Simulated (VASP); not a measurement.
# TaV (Cmmm) in VASP: notebook

TaV is run at these levels: PBE+U; tasks: single point.

Everything below comes from runs of VASP 6.6.1. Logs are shortened: lines on timing, memory, paths and dates and some standing lists are left out, and cuts for length are marked.

## 1. The cell of the first run

The structure is orthorhombic, space group Cmmm (No. 65). Conventional cell: a = 3.213 Å, b = 4.616 Å, c = 4.341 Å, α = 90.00°, β = 90.00°, γ = 90.00°. Ta (site symmetry mmm) has 8 V at 2.70 to 3.17 Å and 6 Ta at 2.81 to 3.21 Å within 3.6 Å. V (site symmetry mmm) has 8 Ta at 2.70 to 3.17 Å and 6 V at 2.81 to 3.21 Å within 3.6 Å.

## 2. Single point, PBE+U, collinear spin, ferromagnetic start

Contents of INCAR:

```
ALGO = Normal ; EDIFF = 1E-7
ENCUT = 520 ; GGA = PE
ISIF = 2 ; ISMEAR = -1
ISPIN = 2 ; LASPH = True
LCHARG = True ; LDAU = True
LDAUJ = 0 0 ; LDAUL = 2 2
LDAUPRINT = 1 ; LDAUTYPE = 2
LDAUU = 3 3 ; LELF = True
LMAXMIX = 4 ; LORBIT = 11
LREAL = False ; LVHAR = True
LWAVE = False ; MAGMOM = 0 2
NBANDS = 23 ; NELM = 150
PREC = Accurate ; SIGMA = 0.08
```

Contents of KPOINTS:

```
k-points
0
Gamma
  12 12 8
```

Contents of POSCAR:

```
TaV
1.0
    1.6067000000     -2.3077750000      0.0000000000
    1.6067000000      2.3077750000      0.0000000000
    0.0000000000      0.0000000000      4.3413610000
Ta V
1 1
Direct
    0.0000000000      0.0000000000      0.0000000000
    0.5000000000      0.5000000000      0.5000000000
```

Potentials or basis: VASP PAW PBE potentials, release 64 (Ta_pv, V_sv).

Started as:

```console
cat potpaw_PBE.64/Ta_pv/POTCAR potpaw_PBE.64/V_sv/POTCAR > POTCAR
mpirun -np 1 vasp_std > vasp.out
```

OUTCAR:

```text
EDIFF = 1E-7
   ENCUT = 520
   GGA = PE
   ISIF = 2
   ISMEAR = -1
   ISPIN = 2
   LASPH = True
   LORBIT = 11
   LREAL = False
   NELM = 150
   PREC = Accurate

 ion  position               nearest neighbor table
   1  0.000  0.000  0.000-   2 2.70   2 2.70   2 2.70   2 2.70   2 3.17   2 3.17   2 3.17   2 3.17

   2  0.500  0.500  0.500-   1 2.70   1 2.70   1 2.70   1 2.70   1 3.17   1 3.17   1 3.17   1 3.17

  LATTYP: Found a base centered orthorhombic cell.
 ALAT       =     3.2134000000
 B/A-ratio  =     1.4363446816
 C/A-ratio  =     1.3510179249

  Lattice vectors:

 A1 = (   1.6067000000,  -2.3077750000,   0.0000000000)
 A2 = (   1.6067000000,   2.3077750000,   0.0000000000)
 A3 = (   0.0000000000,   0.0000000000,   4.3413610000)

Analysis of symmetry for initial positions (statically):
=====================================================================
 Subroutine PRICEL returns:
 Original cell was already a primitive cell.

 Routine SETGRP: Setting up the symmetry group for a
 base centered orthorhombic supercell.

 Subroutine GETGRP returns: Found  8 space group operations
 (whereof  8 operations were pure point group operations)
 out of a pool of  8 trial point group operations.

The static configuration has the point symmetry D_2h.

Analysis of symmetry for dynamics (positions and initial velocities):
=====================================================================
 Subroutine PRICEL returns:
 Original cell was already a primitive cell.

 Routine SETGRP: Setting up the symmetry group for a
 base centered orthorhombic supercell.

 Subroutine GETGRP returns: Found  8 space group operations
 (whereof  8 operations were pure point group operations)
 out of a pool of  8 trial point group operations.

The dynamic configuration has the point symmetry D_2h.

Analysis of structural, dynamic, and magnetic symmetry:
=====================================================================
 Subroutine PRICEL returns:
 Original cell was already a primitive cell.

[... 203 lines left out ...]

  o =  0.0957  v =  0.0000  0.0000  0.0000  0.0000  0.0000 -0.0000 -0.0000 -0.8008  0.0000 -0.5990      0.0000  0.0000  0.0000  0.0000  0.0000  0.0000  0.0000  0.0000  0.0000  0.0000
  o =  0.1027  v =  0.0000  0.0000  0.0000  0.0000  0.0000  1.0000 -0.0000 -0.0000  0.0000 -0.0000      0.0000  0.0000  0.0000  0.0000  0.0000  0.0000  0.0000  0.0000  0.0000  0.0000
  o =  0.1725  v =  0.0000  0.0000  0.0000  0.0000  0.0000  0.0000 -0.0000  0.0000 -1.0000  0.0000      0.0000  0.0000  0.0000  0.0000  0.0000  0.0000  0.0000  0.0000  0.0000  0.0000
  o =  0.1857  v =  0.0000  0.0000  0.0000  0.0000  0.0000  0.0000  1.0000 -0.0000 -0.0000 -0.0000      0.0000  0.0000  0.0000  0.0000  0.0000  0.0000  0.0000  0.0000  0.0000  0.0000
  o =  0.1954  v =  0.0000  0.0000  0.0000  0.0000  0.0000 -0.0000 -0.0000  0.5990  0.0000 -0.8008      0.0000  0.0000  0.0000  0.0000  0.0000  0.0000  0.0000  0.0000  0.0000  0.0000
  o =  0.2393  v =  0.0000 -0.0000  0.5718  0.0000 -0.8204  0.0000  0.0000  0.0000  0.0000  0.0000      0.0000  0.0000  0.0000  0.0000  0.0000  0.0000  0.0000  0.0000  0.0000  0.0000
  o =  0.2701  v =  0.0000  1.0000 -0.0000 -0.0000 -0.0000  0.0000  0.0000  0.0000  0.0000  0.0000      0.0000  0.0000  0.0000  0.0000  0.0000  0.0000  0.0000  0.0000  0.0000  0.0000
  o =  0.4347  v =  1.0000  0.0000  0.0000  0.0000  0.0000  0.0000  0.0000  0.0000  0.0000  0.0000      0.0000  0.0000  0.0000  0.0000  0.0000  0.0000  0.0000  0.0000  0.0000  0.0000
  o =  0.5932  v =  0.0000 -0.0000 -0.8204  0.0000 -0.5718  0.0000  0.0000  0.0000  0.0000  0.0000      0.0000  0.0000  0.0000  0.0000  0.0000  0.0000  0.0000  0.0000  0.0000  0.0000
  o =  0.6869  v =  0.0000 -0.0000  0.0000 -1.0000  0.0000  0.0000  0.0000  0.0000  0.0000  0.0000      0.0000  0.0000  0.0000  0.0000  0.0000  0.0000  0.0000  0.0000  0.0000  0.0000

 number of electron      24.0000002 magnetization       1.4012144

 Free energy of the ion-electron system (eV)
  ---------------------------------------------------
  ext. energy  EPLUGINS =         0.00000000
  ---------------------------------------------------
  free energy    TOTEN  =       -15.02632340 eV

  energy without entropy =      -14.98315156  energy(sigma->0) =      -15.00473748

 E-fermi :   7.6375     XC(G=0): -12.6116

 val. band max:        7.6339459575   @ k =   0.2500   0.2500   0.0000
 cond. band min:       7.6378848610   @ k =   0.3333   0.0833   0.3750
 fundamental gap:      0.0039389035
 Fermi energy:         7.6375297449

 spin component 1

 k-point     1 :       0.0000    0.0000    0.0000
  band No.  band energies     occupation
      1     -57.3640      1.00000
      2     -31.1932      1.00000
      3     -31.0733      1.00000
      4     -31.0504      1.00000
      5     -26.6065      1.00000
      6     -26.1492      1.00000
[... 1241 lines left out ...]
     22      21.5337      0.00000
     23      22.1210      0.00000

 [... further k-points ...]
[... 5 lines left out ...]
  --------------------------------------------------------------------------------------
  -------------------------------------------------------------------------------------
  Total        3.1691131      2.6618738      3.5382038      0.0000000      0.0000000      0.0000000
  in kB      157.7117934    132.4688884    176.0796940      0.0000000      0.0000000      0.0000000
  external PRESSURE =     155.4201253 kB  Pullay stress =       0.0000000 kB

 VOLUME and BASIS-vectors are now :
 -----------------------------------------------------------------------------
  energy-cutoff  :      520.00
  volume of cell :       32.19
      direct lattice vectors                 reciprocal lattice vectors
     1.606700000 -2.307775000  0.000000000     0.311196863 -0.216658903  0.000000000
     1.606700000  2.307775000  0.000000000     0.311196863  0.216658903  0.000000000
     0.000000000  0.000000000  4.341361000     0.000000000  0.000000000  0.230342512

 POSITION                                       TOTAL-FORCE (eV/Angst)
 -----------------------------------------------------------------------------------
      0.00000      0.00000      0.00000        -0.000000      0.000000      0.000000
      1.60670      0.00000      2.17068         0.000000      0.000000      0.000000
 -----------------------------------------------------------------------------------
    total drift:                                0.000000      0.000000     -0.000000

  FREE ENERGIE OF THE ION-ELECTRON SYSTEM (eV)
  ---------------------------------------------------
  free  energy   TOTEN  =       -15.0263234025 eV

  energy  without entropy=      -14.9831515551  energy(sigma->0) =      -15.00473748

 total charge

# of ion       s       p       d       tot
------------------------------------------
    1        0.405   6.202   2.317   8.923
    2        2.319   6.234   2.950  11.504
--------------------------------------------------
tot          2.724  12.436   5.267  20.427

 magnetization (x)

# of ion       s       p       d       tot
------------------------------------------
    1       -0.014   0.010  -0.234  -0.238
    2        0.017   0.032   1.464   1.513
--------------------------------------------------
tot          0.003   0.041   1.231   1.275
```

OSZICAR:

```text
N       E                     dE             d eps       ncg     rms          rms(c)
DAV:   1     0.255003132404E+03    0.25500E+03   -0.13777E+04 19828   0.114E+03
DAV:   2    -0.101894762488E+02   -0.26519E+03   -0.25774E+03 21355   0.370E+02
DAV:   3    -0.170910175163E+02   -0.69015E+01   -0.68497E+01 23469   0.654E+01
[... 11 lines left out ...]
DAV:  15    -0.150263164256E+02   -0.10607E-04   -0.11127E-04 23016   0.524E-02    0.149E-02
DAV:  16    -0.150263219318E+02   -0.55061E-05   -0.38889E-05 21891   0.223E-02    0.862E-03
DAV:  17    -0.150263228188E+02   -0.88702E-06   -0.30721E-06 22377   0.101E-02    0.428E-03
DAV:  18    -0.150263233930E+02   -0.57417E-06   -0.72664E-07 22371   0.424E-03    0.222E-03
DAV:  19    -0.150263234025E+02   -0.95310E-08   -0.31912E-07 13366   0.217E-03
   1 F= -.15026323E+02 E0= -.15004737E+02  d E =-.431718E-01  mag=     1.4012
```

Run time: 9.6 min. Hardware: 1 thread of Intel Xeon 8259CL, shared host; peak memory 0.33 GiB.

What came out:

- Free energy: -15.0263 eV
- Pressure: 15.5 GPa
- Net moment: 1.40 μB per cell
- Site moments: Ta -0.24; V +1.51 μB
- Valence electrons inside the program's atomic spheres: Ta 8.92; V 11.50

Eigenvalues of the final occupation matrices:
| site | spin | trace | eigenvalues |
| --- | --- | --- | --- |
| site 1 d | 1 | 1.06 | 0.17 0.17 0.23 0.24 0.24 |
| site 1 d | 2 | 1.30 | 0.21 0.22 0.25 0.29 0.32 |
| site 2 d | 1 | 2.22 | 0.24 0.27 0.43 0.59 0.69 |
| site 2 d | 2 | 0.75 | 0.10 0.10 0.17 0.19 0.20 |

Caveat: the cell stands under pressure; spin-orbit coupling is left out, which moves the levels of the heavy elements; the U is typed as a test and isn't derived for this compound.

## 3. Single point, PBE+U, collinear spin, ferromagnetic start

Contents of INCAR:

```
PREC     = Accurate       # precision mode
ENCUT    = 520            # plane-wave cutoff, eV
EDIFF    = 1E-6           # SCF threshold, eV
ISMEAR   = -1             # smearing method
SIGMA    = 0.08           # smearing width, eV
LREAL    = F              # projectors in reciprocal space
LASPH    = T              # aspherical terms in the spheres
NELM     = 150            # most SCF steps
ALGO     = Normal         # electronic algorithm
ISIF     = 2              # what is computed and relaxed
LWAVE    = F              # write WAVECAR
LCHARG   = T              # write CHGCAR
ISPIN    = 2              # spin polarisation
MAGMOM   = 0 2            # initial moments
LORBIT   = 11             # projections on sites
LMAXMIX  = 4              # l up to which the mixer works
LDAU     = T              # DFT+U
LDAUTYPE = 2            
LDAUL    = 2 -1           # shell
LDAUU    = 5 0            # U, eV
LDAUJ    = 0 0          
LDAUPRINT= 1            
GGA      = PE             # functional
LELF     = T              # ELF
LVHAR    = T            
NBANDS   = 23             # bands
```

Contents of KPOINTS:

```
Automatic mesh
0
Gamma
  12 12 8
```

POSCAR is that of step 2.

Potentials or basis: VASP PAW PBE potentials, release 64 (Ta_pv, V_sv).

Started as:

```console
cat potpaw_PBE.64/Ta_pv/POTCAR potpaw_PBE.64/V_sv/POTCAR > POTCAR
mpirun -np 1 vasp_std > vasp.out
```

Run time: 9.1 min. Hardware: 1 thread of Intel Xeon 8259CL, shared host; peak memory 0.33 GiB.

The run converged. Its results:

| Item | Value |
| --- | --- |
| Free energy | -16.1738 eV |
| Pressure | 10.2 GPa |
| Band gap on the k mesh | zero (filled and empty bands overlap) |
| Net moment | 0.00 μB per cell |
| Valence electrons inside the program's atomic spheres | Ta 8.84; V 11.56 |

Stress tensor (GPa, compression positive):
```
11.33  0.00  0.00
 0.00 10.23  0.00
 0.00  0.00  9.08
```

Levels at points of the mesh, in eV from the Fermi level:
Spin up:
| k point | band 9 | band 10 | band 11 | band 12 | band 13 | band 14 | band 15 | band 16 |
| --- | --- | --- | --- | --- | --- | --- | --- | --- |
| (0.00, 0.00, 0.00) | -3.58 | -1.20 | 0.16 | 0.59 | 0.97 | 1.77 | 2.01 | 2.27 |
| (0.50, 0.00, 0.00) | -2.03 | -1.36 | -0.75 | -0.70 | -0.42 | 1.65 | 2.31 | 4.31 |
| (0.50, 0.50, 0.00) | -3.08 | -2.91 | -1.38 | 0.81 | 3.02 | 3.02 | 3.93 | 4.91 |
| (0.00, 0.00, 0.50) | -4.17 | -0.29 | -0.17 | 0.10 | 0.60 | 1.49 | 1.59 | 1.91 |
| (0.50, 0.00, 0.50) | -3.61 | -1.23 | -0.96 | 1.02 | 1.36 | 2.18 | 2.21 | 3.72 |
| (0.50, 0.50, 0.50) | -2.12 | -1.69 | -1.36 | 0.55 | 1.06 | 1.36 | 2.66 | 3.04 |
Spin down:
```
           k point  band 8  band 9  band 10  band 11  band 12  band 13  band 14  band 15  band 16  band 17
(0.00, 0.00, 0.00)   -7.74   -3.58    -1.20     0.16     0.59     0.97     1.77     2.01     2.27     4.50
(0.50, 0.00, 0.00)   -3.53   -2.03    -1.36    -0.74    -0.70    -0.42     1.65     2.31     4.31     4.43
(0.50, 0.50, 0.00)   -4.11   -3.08    -2.91    -1.37     0.81     3.02     3.02     3.93     4.91     5.44
(0.00, 0.00, 0.50)   -6.23   -4.17    -0.29    -0.17     0.10     0.60     1.49     1.59     1.91     3.79
(0.50, 0.00, 0.50)   -4.00   -3.61    -1.23    -0.96     1.03     1.36     2.18     2.21     3.72     5.24
(0.50, 0.50, 0.50)   -3.08   -2.12    -1.69    -1.36     0.55     1.06     1.36     2.66     3.04     6.48
```

Eigenvalues of the final occupation matrices:
```csv
site,spin,trace,eigenvalues
site 1 d,1,1.13,0.18 0.18 0.25 0.25 0.26
site 1 d,2,1.13,0.18 0.18 0.25 0.25 0.26
```

Caveat: the cell stands under pressure; the moments typed at the start vanished in this run; spin-orbit coupling is left out, which moves the levels of the heavy elements; the U is typed as a test and isn't derived for this compound. The state reached can hang on the start; a lower one may exist.
